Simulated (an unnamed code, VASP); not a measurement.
**AlN in VASP and in the unnamed code**

```
Al N
1.0
     3.08200    0.00000    0.00000
    -1.54100    2.66909    0.00000
     0.00000    0.00000   28.00000
Al N
1 1
Direct
  0.33333 0.66667 0.51530
  0.66667 0.33333 0.48470
```

Alike in both runs: task single point; functional PBE; k mesh 9 × 9 × 1; occupations gaussian, width 0.02 eV; no spin polarisation.

|  | VASP | unnamed code |
| --- | --- | --- |
| version | VASP 6.6.1 | unnamed code |
| potentials or method | VASP PAW PBE potentials, release 64 (Al, N), cutoff 520 eV | scalar-relativistic, plane waves, PAW |
| valence electrons in the cell | 8 | 8 |

The unnamed code gave:

| Property | Result |
| --- | --- |
| gap on the k mesh at the Fermi level (eV) | 0.09 |
| least direct gap on the mesh (eV) | 0.09 |
| rms of the force components (eV/Å) | 3.060 |

Question: What did VASP give for the same quantities?

Answer: gap on the k mesh at the Fermi level (eV): 0.08; least direct gap on the mesh (eV): 0.08; rms of the force components (eV/Å): 3.061.

Atom by atom the forces differ by 0.001 eV/Å (rms over components).

Time and hardware:

|  | VASP | unnamed code |
| --- | --- | --- |
| wall time | not given | 5.3 s |
| run on | 1 core | 1 thread |
| processor | Intel Xeon Platinum 8375C (Ice Lake) | Arm Neoverse V2 |
| launch command | `mpirun -np 1 vasp_std > vasp.out` | `dft run input.yaml --threads 1 --pin off --max-ram 3072MiB --backend cpu --events-out ev --progress --plain --runs-dir out` |

Each time is that of a single run on a host shared with other jobs, which can slow it. A time includes anything else that the run computed. The unnamed code was a development build. These times show the scale of the cost.
